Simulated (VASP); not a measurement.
# BaO (Fm-3m) in VASP: single point with PBE

Aim: the single point of BaO with PBE.

Program: VASP 6.6.1. These are calculated values, not measurements. Logs are shortened: lines on timing, memory, paths and dates and some standing lists are left out, and cuts for length are marked.

**1. The cell of the first run**

It takes space group Fm-3m (No. 225, cubic). Conventional cell: a = 5.574 Å, b = 5.574 Å, c = 5.574 Å, α = 90.00°, β = 90.00°, γ = 90.00°. Ba (site symmetry m-3m) has 6 O at 2.79 Å within 3.7 Å. Within 3.7 Å of O (site symmetry m-3m) lie 6 Ba at 2.79 Å.

**2. Single point, PBE**

The input, INCAR:

```
PREC = Accurate ; ENCUT = 1340
EDIFF = 1E-6 ; ISMEAR = 0
SIGMA = 0.02 ; LREAL = False
LASPH = True ; NELM = 120
ALGO = Normal ; ISIF = 2
LWAVE = False ; LCHARG = True
GGA = PE ; LELF = True
LVHAR = True ; NBANDS = 15
GGA_COMPAT = False
```

The input, KPOINTS:

```
Automatic mesh
0
Gamma
  8 8 8
```

The input, POSCAR:

```
BaO
1.0
    0.0000000000      2.7871837929      2.7871837929
    2.7871837929      0.0000000000      2.7871837929
    2.7871837929      2.7871837929      0.0000000000
Ba O
1 1
Direct
    0.0000000000      0.0000000000      0.0000000000
    0.5000000000      0.5000000000      0.5000000000
```

Potentials or basis: VASP PAW PBE potentials, release 64 (Ba_sv, O_h).

On the command line:

```bash
$ cat potpaw_PBE.64/Ba_sv/POTCAR potpaw_PBE.64/O_h/POTCAR > POTCAR
$ mpirun -np 1 vasp_std > vasp.out
```

OUTCAR:

```text
PREC = Accurate
   ENCUT = 1340
   EDIFF = 1E-6
   ISMEAR = 0
   LREAL = False
   LASPH = True
   NELM = 120
   ISIF = 2
   GGA = PE

 ion  position               nearest neighbor table
   1  0.000  0.000  0.000-   2 2.79   2 2.79   2 2.79   2 2.79   2 2.79   2 2.79
   2  0.500  0.500  0.500-   1 2.79   1 2.79   1 2.79   1 2.79   1 2.79   1 2.79

  LATTYP: Found a face centered cubic cell.
 ALAT       =     5.5743675858

  Lattice vectors:

 A1 = (   0.0000000000,   2.7871837929,   2.7871837929)
 A2 = (   2.7871837929,   0.0000000000,   2.7871837929)
 A3 = (   2.7871837929,   2.7871837929,   0.0000000000)

Analysis of symmetry for initial positions (statically):
=====================================================================
 Subroutine PRICEL returns:
 Original cell was already a primitive cell.

 Routine SETGRP: Setting up the symmetry group for a
 face centered cubic supercell.

 Subroutine GETGRP returns: Found 48 space group operations
 (whereof 48 operations were pure point group operations)
 out of a pool of 48 trial point group operations.

The static configuration has the point symmetry O_h .

Analysis of symmetry for dynamics (positions and initial velocities):
=====================================================================
 Subroutine PRICEL returns:
 Original cell was already a primitive cell.

 Routine SETGRP: Setting up the symmetry group for a
 face centered cubic supercell.

 Subroutine GETGRP returns: Found 48 space group operations
 (whereof 48 operations were pure point group operations)
 out of a pool of 48 trial point group operations.

The dynamic configuration has the point symmetry O_h .

 Subroutine INISYM returns: Found 48 space group operations
 (whereof 48 operations are pure point group operations),
 and found     1 'primitive' translations

----------------------------------------------------------------------------------------

                                     Primitive cell

  volume of cell :      43.3039

  direct lattice vectors                    reciprocal lattice vectors
     0.000000000  2.787183793  2.787183793    -0.179392547  0.179392547  0.179392547
     2.787183793  0.000000000  2.787183793     0.179392547 -0.179392547  0.179392547
     2.787183793  2.787183793  0.000000000     0.179392547  0.179392547 -0.179392547

  length of vectors
     3.941673121  3.941673121  3.941673121     0.310717006  0.310717006  0.310717006

  position of ions in fractional coordinates (direct lattice)
     0.000000000  0.000000000  0.000000000
     0.500000000  0.500000000  0.500000000

  ion indices of the primitive-cell ions
   primitive index   ion index
                 1           1
                 2           2

----------------------------------------------------------------------------------------

 KPOINTS: Automatic mesh

Automatic generation of k-mesh.
 Grid dimensions read from file:
 generate k-points for:    8    8    8

 Generating k-lattice:

  Cartesian coordinates                     Fractional coordinates (reciprocal lattice)
    -0.022424068  0.022424068  0.022424068     0.125000000  0.000000000  0.000000000
     0.022424068 -0.022424068  0.022424068     0.000000000  0.125000000  0.000000000
     0.022424068  0.022424068 -0.022424068     0.000000000  0.000000000  0.125000000

  Length of vectors
     0.038839626  0.038839626  0.038839626

  Shift w.r.t. Gamma in fractional coordinates (k-lattice)
     0.000000000  0.000000000  0.000000000

 Subroutine IBZKPT returns following result:
 ===========================================

 Found     29 irreducible k-points:

 Following reciprocal coordinates:
            Coordinates               Weight
  0.000000  0.000000  0.000000      1.000000
  0.125000  0.000000  0.000000      8.000000
  0.250000  0.000000  0.000000      8.000000
  0.375000  0.000000  0.000000      8.000000
  0.500000  0.000000  0.000000      4.000000
  0.125000  0.125000  0.000000      6.000000
[... 16 lines left out ...]
  0.500000  0.250000  0.125000     48.000000
 -0.375000  0.250000  0.125000     24.000000
 [... further k-points ...]
   k-points           NKPTS =     29   k-points in BZ     NKDIM =     29   number of bands    NBANDS=     15
   number of dos      NEDOS =    301   number of ions     NIONS =      2
   total plane-waves  NPLWV = 110592
   dimension x,y,z NGX =    48 NGY =   48 NGZ =   48
   dimension x,y,z NGXF=    96 NGYF=   96 NGZF=   96
   ions per type =               1   1
   NGX,Y,Z   is equivalent  to a cutoff of  20.24, 20.24, 20.24 a.u.
   NGXF,Y,Z  is equivalent  to a cutoff of  40.49, 40.49, 40.49 a.u.
 SYSTEM =  unknown system
   PREC   = accura    normal or accurate (medium, high low for compatibility)
   ISTART =      0    job   : 0-new  1-cont  2-samecut
   ICHARG =      2    charge: 1-file 2-atom 10-const
   ISPIN  =      1    spin polarized calculation?
   LNONCOLLINEAR =      F non collinear calculations
   LSORBIT =      F    spin-orbit coupling
   LASPH  =      T    aspherical Exc in radial PAW
   ENCUT  = 1340.0 eV  98.49 Ry    9.92 a.u.  11.76 11.76 11.76*2*pi/ulx,y,z
   NELM   =    120;   NELMIN=  2; NELMDL= -5     # of ELM steps
   EDIFF  = 0.1E-05   stopping-criterion for ELM
   LREAL  =      F    real-space projection
   EDIFFG = 0.1E-04   stopping-criterion for IOM
   NSW    =      0    number of steps for IOM
   IBRION =     -1    ionic relax: 0-MD 1-quasi-New 2-CG
   NFREE  =      0    steps in history (QN), initial steepest desc. (CG)
   ISIF   =      2    stress and relaxation
   ISYM   =      2    0-nonsym 1-usesym 2-fastsym
   POTIM  = 0.5000    time-step for ionic-motion
   TEBEG  =    0.0;   TEEND  =   0.0 temperature during run
   PSTRESS=    0.0 pullay stress
   NELECT =      16.0000    total number of electrons
   NUPDOWN=      -1.0000    fix difference up-down
   EMIN   =  10.00;   EMAX   =-10.00  energy-range for DOS
   EFERMI =   0.00;   METHOD = LEGACY
   ISMEAR =     0;   SIGMA  =   0.02  broadening in eV -4-tet -1-fermi 0-gaus
   EFERMI_NEDOS =   21; number of points for ismear=-14 and -15
   IALGO  =     38    algorithm
   IMIX   =      4    mixing-type and parameters
     AMIX     =   0.40;   BMIX     =  1.00
     AMIX_MAG =   1.60;   BMIX_MAG =  1.00
  volume/ion in A,a.u.               =      21.65       146.11
  Fermi-wavevector in a.u.,A,eV,Ry     =   1.174733  2.219924 18.776012  1.379998
  Thomas-Fermi vector in A             =   2.311125
   LORBIT       =      0    0 simple, 1 ext, 2 COOP (PROOUT), +10 PAW based schemes
   GGA     = PE    functional components
   LHFCALC =     F    Hartree Fock is set to
   AEXX    =    0.0000 exact exchange contribution
   IVDW    =     0    specifies the selected vdW correction
   LEPSILON=     F    determine dielectric tensor
   LRPA    =     F    only Hartree local field effects (RPA)
 non-spin polarized calculation
 Gauss-broadening in eV      SIGMA  =   0.02
  energy-cutoff  :     1340.00
  volume of cell :       43.30
 maximum number of plane-waves:      4909
   NGX = 23   NGY = 23   NGZ = 23

 number of electron      15.9999999 magnetization

 Free energy of the ion-electron system (eV)
  ---------------------------------------------------
  ext. energy  EPLUGINS =         0.00000000
  ---------------------------------------------------
  free energy    TOTEN  =       -11.81206322 eV

  energy without entropy =      -11.81206322  energy(sigma->0) =      -11.81206322

 E-fermi :   2.0815     XC(G=0):  -9.5332

 val. band max:        1.9215488864   @ k =   0.5000   0.5000   0.0000
 cond. band min:       3.9610535184   @ k =   0.5000   0.5000   0.0000
 fundamental gap:      2.0395046320
 Fermi energy:         2.0814561718

 k-point     1 :       0.0000    0.0000    0.0000
  band No.  band energies     occupation
      1     -23.9891      2.00000
      2     -13.0359      2.00000
      3      -8.5402      2.00000
      4      -8.5402      2.00000
      5      -8.5402      2.00000
      6       1.6284      2.00000
      7       1.6284      2.00000
      8       1.6284      2.00000
      9       5.3915      0.00000
     10       6.6157      0.00000
     11       6.6157      0.00000
     12       6.6157      0.00000
     13       8.8339      0.00000
     14       8.8339      0.00000
     15      11.8838      0.00000

 k-point     2 :       0.1250    0.0000    0.0000
  band No.  band energies     occupation
      1     -23.9558      2.00000
      2     -13.1351      2.00000
      3      -8.5751      2.00000
      4      -8.5578      2.00000
      5      -8.5578      2.00000
      6       1.2970      2.00000
      7       1.4356      2.00000
      8       1.4356      2.00000
      9       6.0204      0.00000
     10       6.4999      0.00000
     11       6.8988      0.00000
     12       6.8988      0.00000
     13       9.2193      0.00000
     14       9.2193      0.00000
     15      12.8178      0.00000

 k-point     3 :       0.2500    0.0000    0.0000
  band No.  band energies     occupation
      1     -23.8736      2.00000
      2     -13.3753      2.00000
      3      -8.6535      2.00000
      4      -8.5994      2.00000
      5      -8.5994      2.00000
      6       0.6797      2.00000
      7       1.0236      2.00000
      8       1.0236      2.00000
      9       6.3880      0.00000
     10       7.6010      0.00000
     11       7.6631      0.00000
     12       7.6631      0.00000
     13      10.1778      0.00000
     14      10.1778      0.00000
     15      14.8282      0.00000

 k-point     4 :       0.3750    0.0000    0.0000
  band No.  band energies     occupation
      1     -23.7887      2.00000
      2     -13.6163      2.00000
      3      -8.7241      2.00000
      4      -8.6397      2.00000
      5      -8.6397      2.00000
      6       0.1855      2.00000
      7       0.6666      2.00000
      8       0.6666      2.00000
      9       6.6462      0.00000
     10       8.5820      0.00000
     11       8.5820      0.00000
     12       9.2288      0.00000
     13      11.3928      0.00000
     14      11.3928      0.00000
     15      15.6258      0.00000
[... 307 lines left out ...]
 k-point    22 :       0.3750    0.2500    0.1250
  band No.  band energies     occupation
      1     -23.8143      2.00000
      2     -13.4086      2.00000
      3      -8.9364      2.00000
      4      -8.7720      2.00000
      5      -8.6750      2.00000
      6       0.5466      2.00000
      7       0.9977      2.00000
      8       1.5662      2.00000
      9       5.5804      0.00000
     10       7.5369      0.00000
     11       8.5210      0.00000
     12       8.8385      0.00000
     13      10.4366      0.00000
     14      11.1353      0.00000
     15      16.2589      0.00000

 k-point    23 :       0.5000    0.2500    0.1250
  band No.  band energies     occupation
      1     -23.7472      2.00000
      2     -13.5133      2.00000
      3      -9.1091      2.00000
      4      -8.9889      2.00000
      5      -8.6559      2.00000
      6       0.5533      2.00000
      7       0.8108      2.00000
      8       1.4049      2.00000
      9       6.0693      0.00000
     10       7.8601      0.00000
     11       9.2021      0.00000
     12       9.3588      0.00000
     13      11.3160      0.00000
     14      12.7425      0.00000
     15      14.5784      0.00000

 k-point    24 :      -0.3750    0.2500    0.1250
  band No.  band energies     occupation
      1     -23.7190      2.00000
      2     -13.5575      2.00000
      3      -9.1290      2.00000
      4      -9.1263      2.00000
      5      -8.6485      2.00000
      6       0.4600      2.00000
      7       1.0409      2.00000
      8       1.1097      2.00000
      9       6.7616      0.00000
     10       7.3610      0.00000
     11       9.6614      0.00000
     12       9.7123      0.00000
     13      11.8604      0.00000
     14      13.5463      0.00000
     15      13.8991      0.00000

 [... further k-points ...]

------------------------ aborting loop because EDIFF is reached ----------------------------------------

  FORCE on cell =-STRESS in cart. coord.  units (eV):
  Direction    XX          YY          ZZ          XY          YZ          ZX
  --------------------------------------------------------------------------------------
  -------------------------------------------------------------------------------------
  Total        0.3968383      0.3968383      0.3968383     -0.0000000     -0.0000000     -0.0000000
  in kB       14.6824089     14.6824089     14.6824089     -0.0000000     -0.0000000     -0.0000000
  external PRESSURE =      14.6824089 kB  Pullay stress =       0.0000000 kB

 VOLUME and BASIS-vectors are now :
 -----------------------------------------------------------------------------
  energy-cutoff  :     1340.00
  volume of cell :       43.30
      direct lattice vectors                 reciprocal lattice vectors
     0.000000000  2.787183793  2.787183793    -0.179392547  0.179392547  0.179392547
     2.787183793  0.000000000  2.787183793     0.179392547 -0.179392547  0.179392547
     2.787183793  2.787183793  0.000000000     0.179392547  0.179392547 -0.179392547

 POSITION                                       TOTAL-FORCE (eV/Angst)
 -----------------------------------------------------------------------------------
      0.00000      0.00000      0.00000        -0.000000     -0.000000     -0.000000
      2.78718      2.78718      2.78718         0.000000      0.000000      0.000000
 -----------------------------------------------------------------------------------
    total drift:                               -0.000000     -0.000000     -0.000000

  FREE ENERGIE OF THE ION-ELECTRON SYSTEM (eV)
  ---------------------------------------------------
  free  energy   TOTEN  =       -11.8120632194 eV

  energy  without entropy=      -11.8120632194  energy(sigma->0) =      -11.81206322
```

Wall time 70 s (1 thread of Intel Xeon Platinum 8259CL at 2.50GHz (Skylake/Cascade Lake), shared host); peak memory 0.36 GiB.

Results:

| Item | Value |
| --- | --- |
| Free energy | -11.8121 eV |
| Pressure | 1.5 GPa |
| Band gap on the k mesh | 2.04 eV |

Levels at points of the mesh, in eV from the valence-band top:
```tsv
k point	band 6	band 7	band 8	band 9	band 10	band 11
(0.00, 0.00, 0.00)	-0.29	-0.29	-0.29	3.47	4.69	4.69
(0.50, 0.00, 0.00)	-1.92	-1.39	-1.39	4.91	7.10	7.10
(0.50, 0.50, 0.00)	-0.13	-0.13	0.00	2.04	5.90	8.80
```

Caveat: spin-orbit coupling is left out, which moves the levels of the heavy elements. A k mesh can miss the band edges.
